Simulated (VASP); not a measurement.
# Si (a cell with a defect) in VASP: notebook

Runs on Si (a cell with a defect). Level: LDA. Tasks: single point.

Program: VASP 6.6.1. These are calculated values, not measurements. Logs are shortened: lines on timing, memory, paths and dates and some standing lists are left out, and cuts for length are marked.

**1. The cell of the first run**

The cell holds a defect, 17 atoms: a = 7.679 Å, b = 7.679 Å, c = 7.679 Å, α = 60.00°, β = 60.00°, γ = 60.00°.

**2. Single point, LDA**

INCAR

```
SYSTEM = Si
  PREC = Accurate
  ENCUT = 520
  EDIFF = 1E-7
  ISMEAR = 0
  SIGMA = 0.02
  LREAL = Auto
  LASPH = .TRUE.
  NELM = 60
  ALGO = Normal
  ISIF = 2
  LWAVE = .FALSE.
  LCHARG = .FALSE.
  NBANDS = 48
```

KPOINTS

```
regular mesh
0
G
  2 2 2
  0 0 0
```

POSCAR

```
Si
1.0
    0.0000000000      5.4300000000      5.4300000000
    5.4300000000      0.0000000000      5.4300000000
    5.4300000000      5.4300000000      0.0000000000
Si
17
Direct
   -0.0009600368     -0.0013896869      0.0011946593
    0.1224992634      0.1224152855      0.1232646409
   -0.0035081952     -0.0035212707      0.5036139042
    0.1225441068      0.1224660221      0.6318518416
   -0.0034109576      0.5024076427     -0.0029089319
    0.1229000921      0.6292809392      0.1240041436
   -0.0034288214      0.5024113260      0.5041094843
    0.1261169429      0.6242316759      0.6249180479
    0.5025211786     -0.0034523020     -0.0029237569
    0.6297143646      0.1227068140      0.1238797422
    0.5025194291     -0.0034634438      0.5040476059
    0.6242523020      0.1261406998      0.6248939227
    0.5028023020      0.5026280847     -0.0026383978
    0.6243709024      0.6243125230      0.1262289134
    0.4999584715      0.4999733886      0.5000940147
    0.6243515654      0.6243005525      0.6252408840
    0.2490204420      0.2485843462      1.2512117864
```

Potentials or basis: VASP PAW LDA potentials, release 64 (Si).

Run with:

```
$ cat potpaw_LDA.64/Si/POTCAR > POTCAR
$ mpirun -np 1 vasp_std > vasp.out
```

OUTCAR:

```text
SYSTEM = Si
   PREC = Accurate
   ENCUT = 520
   EDIFF = 1E-7
   ISMEAR = 0
   LREAL = Auto
   LASPH = .TRUE.
   NELM = 60
   ISIF = 2

 ion  position               nearest neighbor table
   1  0.999  0.999  0.001-  10 2.32   6 2.32   2 2.32   4 2.32
   2  0.122  0.122  0.123-   1 2.32   5 2.38   9 2.38   3 2.38  17 2.39
   3  0.996  0.996  0.504-  12 2.33   8 2.33   4 2.38   2 2.38  17 2.74
   4  0.123  0.122  0.632-   1 2.32   7 2.38  11 2.38   3 2.38  17 2.39
   5  0.997  0.502  0.997-   8 2.33  14 2.33   2 2.38   6 2.38  17 2.75
   6  0.123  0.629  0.124-   1 2.32  13 2.38   5 2.38   7 2.38  17 2.39
   7  0.997  0.502  0.504-   8 2.33  16 2.33   4 2.38   6 2.38  17 2.75
   8  0.126  0.624  0.625-   5 2.33   7 2.33   3 2.33  15 2.34
   9  0.503  0.997  0.997-  12 2.33  14 2.33   2 2.38  10 2.38  17 2.75
  10  0.630  0.123  0.124-   1 2.32  13 2.38   9 2.38  11 2.38  17 2.39
  11  0.503  0.997  0.504-  12 2.33  16 2.33   4 2.38  10 2.38  17 2.75
  12  0.624  0.126  0.625-   9 2.33  11 2.33   3 2.33  15 2.34
  13  0.503  0.503  0.997-  14 2.33  16 2.33   6 2.38  10 2.38  17 2.76
  14  0.624  0.624  0.126-  13 2.33   5 2.33   9 2.33  15 2.34
  15  0.500  0.500  0.500-  12 2.34   8 2.34  14 2.34  16 2.34
  16  0.624  0.624  0.625-  13 2.33   7 2.33  11 2.33  15 2.34
  17  0.249  0.249  0.251-   2 2.39   4 2.39  10 2.39   6 2.39   3 2.74   9 2.75  11 2.75   5 2.75
                             7 2.75  13 2.76

  LATTYP: Found a face centered cubic cell.
 ALAT       =    10.8600000000

  Lattice vectors:

 A1 = (   0.0000000000,   5.4300000000,   5.4300000000)
 A2 = (   5.4300000000,   0.0000000000,   5.4300000000)
 A3 = (   5.4300000000,   5.4300000000,   0.0000000000)

Analysis of symmetry for initial positions (statically):
=====================================================================
 Subroutine PRICEL returns:
 Original cell was already a primitive cell.

 Routine SETGRP: Setting up the symmetry group for a
 face centered cubic supercell.

 Subroutine GETGRP returns: Found  1 space group operations
 (whereof  1 operations were pure point group operations)
 out of a pool of 48 trial point group operations.

The static configuration has the point symmetry C_1 .

Analysis of symmetry for dynamics (positions and initial velocities):
=====================================================================
 Subroutine PRICEL returns:
 Original cell was already a primitive cell.

 Routine SETGRP: Setting up the symmetry group for a
 face centered cubic supercell.

 Subroutine GETGRP returns: Found  1 space group operations
 (whereof  1 operations were pure point group operations)
 out of a pool of 48 trial point group operations.

The dynamic configuration has the point symmetry C_1 .

 Subroutine INISYM returns: Found  1 space group operations
 (whereof  1 operations are pure point group operations),
 and found     1 'primitive' translations

----------------------------------------------------------------------------------------

                                     Primitive cell

  volume of cell :     320.2060

  direct lattice vectors                    reciprocal lattice vectors
     0.000000000  5.430000000  5.430000000    -0.092081031  0.092081031  0.092081031
     5.430000000  0.000000000  5.430000000     0.092081031 -0.092081031  0.092081031
     5.430000000  5.430000000  0.000000000     0.092081031  0.092081031 -0.092081031

  length of vectors
     7.679179644  7.679179644  7.679179644     0.159489025  0.159489025  0.159489025

  position of ions in fractional coordinates (direct lattice)
     0.999039963  0.998610313  0.001194659
     0.122499263  0.122415285  0.123264641
     0.996491805  0.996478729  0.503613904
     0.122544107  0.122466022  0.631851842
     0.996589042  0.502407643  0.997091068
     0.122900092  0.629280939  0.124004144
[... 9 lines left out ...]
     0.624351565  0.624300553  0.625240884
     0.249020442  0.248584346  0.251211786

  ion indices of the primitive-cell ions
   primitive index   ion index
                 1           1
                 2           2
                 3           3
                 4           4
                 5           5
                 6           6
[... 9 lines left out ...]
                16          16
                17          17

----------------------------------------------------------------------------------------

 KPOINTS: regular mesh

Automatic generation of k-mesh.
 Grid dimensions read from file:
 generate k-points for:    2    2    2

 Generating k-lattice:

  Cartesian coordinates                     Fractional coordinates (reciprocal lattice)
    -0.046040516  0.046040516  0.046040516     0.500000000  0.000000000  0.000000000
     0.046040516 -0.046040516  0.046040516     0.000000000  0.500000000  0.000000000
     0.046040516  0.046040516 -0.046040516     0.000000000  0.000000000  0.500000000

  Length of vectors
     0.079744512  0.079744512  0.079744512

  Shift w.r.t. Gamma in fractional coordinates (k-lattice)
     0.000000000  0.000000000  0.000000000

 Subroutine IBZKPT returns following result:
 ===========================================

 Found      8 irreducible k-points:

 Following reciprocal coordinates:
            Coordinates               Weight
  0.000000  0.000000  0.000000      1.000000
  0.500000  0.000000  0.000000      1.000000
  0.000000  0.500000  0.000000      1.000000
  0.000000  0.000000  0.500000      1.000000
  0.500000  0.500000  0.500000      1.000000
  0.500000  0.500000  0.000000      1.000000
  0.000000  0.500000  0.500000      1.000000
  0.500000  0.000000  0.500000      1.000000
   k-points           NKPTS =      8   k-points in BZ     NKDIM =      8   number of bands    NBANDS=     48
   number of dos      NEDOS =    301   number of ions     NIONS =     17
   total plane-waves  NPLWV = 216000
   dimension x,y,z NGX =    60 NGY =   60 NGZ =   60
   dimension x,y,z NGXF=   120 NGYF=  120 NGZF=  120
   ions per type =              17
   NGX,Y,Z   is equivalent  to a cutoff of  12.99, 12.99, 12.99 a.u.
   NGXF,Y,Z  is equivalent  to a cutoff of  25.98, 25.98, 25.98 a.u.
 SYSTEM =  Si
   PREC   = accura    normal or accurate (medium, high low for compatibility)
   ISTART =      0    job   : 0-new  1-cont  2-samecut
   ICHARG =      2    charge: 1-file 2-atom 10-const
   ISPIN  =      1    spin polarized calculation?
   LNONCOLLINEAR =      F non collinear calculations
   LSORBIT =      F    spin-orbit coupling
   LASPH  =      T    aspherical Exc in radial PAW
   ENCUT  =  520.0 eV  38.22 Ry    6.18 a.u.  14.28 14.28 14.28*2*pi/ulx,y,z
   NELM   =     60;   NELMIN=  2; NELMDL= -5     # of ELM steps
   EDIFF  = 0.1E-06   stopping-criterion for ELM
   LREAL  =      T    real-space projection
   EDIFFG = 0.1E-05   stopping-criterion for IOM
   NSW    =      0    number of steps for IOM
   IBRION =     -1    ionic relax: 0-MD 1-quasi-New 2-CG
   NFREE  =      0    steps in history (QN), initial steepest desc. (CG)
   ISIF   =      2    stress and relaxation
   ISYM   =      2    0-nonsym 1-usesym 2-fastsym
   POTIM  = 0.5000    time-step for ionic-motion
   TEBEG  =    0.0;   TEEND  =   0.0 temperature during run
   PSTRESS=    0.0 pullay stress
   NELECT =      68.0000    total number of electrons
   NUPDOWN=      -1.0000    fix difference up-down
   EMIN   =  10.00;   EMAX   =-10.00  energy-range for DOS
   EFERMI =   0.00;   METHOD = LEGACY
   ISMEAR =     0;   SIGMA  =   0.02  broadening in eV -4-tet -1-fermi 0-gaus
   EFERMI_NEDOS =   21; number of points for ismear=-14 and -15
   IALGO  =     38    algorithm
   IMIX   =      4    mixing-type and parameters
     AMIX     =   0.40;   BMIX     =  1.00
     AMIX_MAG =   1.60;   BMIX_MAG =  1.00
  volume/ion in A,a.u.               =      18.84       127.11
  Fermi-wavevector in a.u.,A,eV,Ry     =   0.976715  1.845724 12.979587  0.953973
  Thomas-Fermi vector in A             =   2.107356
   LORBIT       =      0    0 simple, 1 ext, 2 COOP (PROOUT), +10 PAW based schemes
   GGA     = CA    functional components
   LHFCALC =     F    Hartree Fock is set to
   AEXX    =    0.0000 exact exchange contribution
   IVDW    =     0    specifies the selected vdW correction
   LEPSILON=     F    determine dielectric tensor
   LRPA    =     F    only Hartree local field effects (RPA)
 non-spin polarized calculation
 Gauss-broadening in eV      SIGMA  =   0.02
  energy-cutoff  :      520.00
  volume of cell :      320.21
 maximum number of plane-waves:      8646
 NGX is ok and might be reduce to    60
   NGX = 29   NGY = 29   NGZ = 29

 number of electron      68.0000001 magnetization

 Free energy of the ion-electron system (eV)
  ---------------------------------------------------
  ext. energy  EPLUGINS =         0.00000000
  ---------------------------------------------------
  free energy    TOTEN  =       -97.55182917 eV

  energy without entropy =      -97.54796783  energy(sigma->0) =      -97.54989850

 E-fermi :   6.8014     XC(G=0):  -9.8489

 val. band max:        6.5750376734   @ k =   0.0000   0.0000   0.0000
 cond. band min:       6.8073130321   @ k =   0.0000   0.5000   0.5000
 fundamental gap:      0.2322753587
 Fermi energy:         6.8013897214

 k-point     1 :       0.0000    0.0000    0.0000
  band No.  band energies     occupation
      1      -6.3613      2.00000
      2      -3.8185      2.00000
      3      -3.6730      2.00000
      4      -3.6706      2.00000
      5      -3.6681      2.00000
      6      -2.8365      2.00000
[... 38 lines left out ...]
     45       8.0103      0.00000
     46       8.9645      0.00000

 k-point     2 :       0.5000    0.0000    0.0000
  band No.  band energies     occupation
      1      -5.9612      2.00000
      2      -4.9974      2.00000
      3      -3.6101      2.00000
      4      -3.4746      2.00000
      5      -3.4690      2.00000
      6      -2.9918      2.00000
[... 38 lines left out ...]
     45       9.7204      0.00000
     46       9.8295      0.00000

 k-point     3 :       0.0000    0.5000    0.0000
  band No.  band energies     occupation
      1      -5.9613      2.00000
      2      -4.9972      2.00000
      3      -3.6098      2.00000
      4      -3.4745      2.00000
      5      -3.4695      2.00000
      6      -2.9918      2.00000
[... 38 lines left out ...]
     45       9.7206      0.00000
     46       9.8304      0.00000

 k-point     4 :       0.0000    0.0000    0.5000
  band No.  band energies     occupation
      1      -5.9602      2.00000
      2      -5.0001      2.00000
      3      -3.6116      2.00000
      4      -3.4724      2.00000
      5      -3.4669      2.00000
      6      -2.9918      2.00000
[... 38 lines left out ...]
     45       9.7186      0.00000
     46       9.8259      0.00000

 k-point     5 :       0.5000    0.5000    0.5000
  band No.  band energies     occupation
      1      -5.9602      2.00000
      2      -4.9999      2.00000
      3      -3.6117      2.00000
      4      -3.4728      2.00000
      5      -3.4669      2.00000
      6      -2.9918      2.00000
[... 38 lines left out ...]
     45       9.7184      0.00000
     46       9.8256      0.00000

 k-point     6 :       0.5000    0.5000    0.0000
  band No.  band energies     occupation
      1      -5.8286      2.00000
      2      -4.7630      2.00000
      3      -4.0396      2.00000
      4      -3.9250      2.00000
      5      -3.9213      2.00000
      6      -3.6632      2.00000
[... 38 lines left out ...]
     45      10.0137      0.00000
     46      10.0240      0.00000

 k-point     7 :       0.0000    0.5000    0.5000
  band No.  band energies     occupation
      1      -5.8285      2.00000
      2      -4.7631      2.00000
      3      -4.0396      2.00000
      4      -3.9233      2.00000
      5      -3.9232      2.00000
      6      -3.6630      2.00000
[... 38 lines left out ...]
     45      10.0186      0.00000
     46      10.0199      0.00000

 k-point     8 :       0.5000    0.0000    0.5000
  band No.  band energies     occupation
      1      -5.8285      2.00000
      2      -4.7631      2.00000
      3      -4.0396      2.00000
      4      -3.9234      2.00000
      5      -3.9231      2.00000
      6      -3.6630      2.00000
[... 38 lines left out ...]
     45      10.0189      0.00000
     46      10.0197      0.00000
 [bands above 46 left out]

------------------------ aborting loop because EDIFF is reached ----------------------------------------

  FORCE on cell =-STRESS in cart. coord.  units (eV):
  Direction    XX          YY          ZZ          XY          YZ          ZX
  --------------------------------------------------------------------------------------
  -------------------------------------------------------------------------------------
  Total        3.5028305      3.5031860      3.5208616     -0.0213990      0.0039919      0.0009668
  in kB       17.5267030     17.5284814     17.6169226     -0.1070717      0.0199739      0.0048377
  external PRESSURE =      17.5573690 kB  Pullay stress =       0.0000000 kB

 VOLUME and BASIS-vectors are now :
 -----------------------------------------------------------------------------
  energy-cutoff  :      520.00
  volume of cell :      320.21
      direct lattice vectors                 reciprocal lattice vectors
     0.000000000  5.430000000  5.430000000    -0.092081031  0.092081031  0.092081031
     5.430000000  0.000000000  5.430000000     0.092081031 -0.092081031  0.092081031
     5.430000000  5.430000000  0.000000000     0.092081031  0.092081031 -0.092081031

 POSITION                                       TOTAL-FORCE (eV/Angst)
 -----------------------------------------------------------------------------------
      5.42894      5.43127     10.84724         0.000511     -0.000527      0.000344
      1.33404      1.33450      1.32989         0.001064      0.001106     -0.007543
      8.14550      8.14557     10.82183        -0.002289     -0.001477      0.010546
      4.09595      4.09637      1.33040         0.001362      0.001626     -0.009099
      8.14228     10.82568      8.13955         0.007462      0.019681      0.003148
      4.09034      1.34069      4.08434         0.011320     -0.010152      0.006040
[... 9 lines left out ...]
      6.78501      6.78529      6.78018        -0.014691     -0.015522     -0.006403
      2.71389      2.71626      2.70199        -0.000046     -0.000518      0.003421
 -----------------------------------------------------------------------------------
    total drift:                                0.000568     -0.001301      0.004334

  FREE ENERGIE OF THE ION-ELECTRON SYSTEM (eV)
  ---------------------------------------------------
  free  energy   TOTEN  =       -97.5518291692 eV

  energy  without entropy=      -97.5479678288  energy(sigma->0) =      -97.54989850
```

It took 5.7 min on 1 thread of AMD EPYC, shared host; peak memory 0.34 GiB.

What came out:

```
Free energy            : -97.5518 eV
Pressure               : 1.8 GPa
Largest force          : 0.029 eV/Å
Band gap on the k mesh : zero (band 34 reaches 6.81 eV, above the bottom of band 35 at 6.57 eV)
```

Forces in eV/Å, atoms in the order of the input:
```
Si   0.001 -0.001  0.000
Si   0.001  0.001 -0.008
Si  -0.002 -0.001  0.011
Si   0.001  0.002 -0.009
Si   0.007  0.020  0.003
Si   0.011 -0.010  0.006
Si  -0.019 -0.009  0.004
Si  -0.009  0.008  0.012
Si   0.018  0.009  0.003
Si  -0.008  0.008  0.003
Si  -0.010 -0.017  0.005
Si   0.008 -0.009  0.011
Si   0.000  0.001 -0.029
Si   0.015  0.014 -0.007
Si   0.000  0.000 -0.003
Si  -0.015 -0.016 -0.006
Si   0.000 -0.001  0.003
```

Levels at points of the mesh, in eV from the Fermi level:
| k point | band 31 | band 32 | band 33 | band 34 | band 35 | band 36 | band 37 | band 38 |
| --- | --- | --- | --- | --- | --- | --- | --- | --- |
| (0.00, 0.00, 0.00) | -0.77 | -0.77 | -0.77 | -0.24 | -0.23 | -0.23 | 0.05 | 0.05 |
| (0.50, 0.00, 0.00) | -1.52 | -1.37 | -1.37 | -0.35 | 0.52 | 0.53 | 0.87 | 0.87 |
| (0.00, 0.50, 0.00) | -1.52 | -1.37 | -1.37 | -0.36 | 0.52 | 0.53 | 0.87 | 0.87 |
| (0.00, 0.00, 0.50) | -1.52 | -1.37 | -1.37 | -0.35 | 0.53 | 0.53 | 0.87 | 0.87 |
| (0.50, 0.50, 0.50) | -1.52 | -1.37 | -1.37 | -0.35 | 0.53 | 0.53 | 0.87 | 0.87 |
| (0.50, 0.50, 0.00) | -1.96 | -1.82 | -0.98 | 0.01 | 0.71 | 1.02 | 1.02 | 1.13 |
| (0.00, 0.50, 0.50) | -1.96 | -1.82 | -0.98 | 0.01 | 0.71 | 1.02 | 1.02 | 1.13 |
| (0.50, 0.00, 0.50) | -1.96 | -1.82 | -0.98 | 0.01 | 0.71 | 1.02 | 1.02 | 1.13 |

Caveat: the k points lie up to 0.50 Å⁻¹ apart.

[end of part 1 of 2]
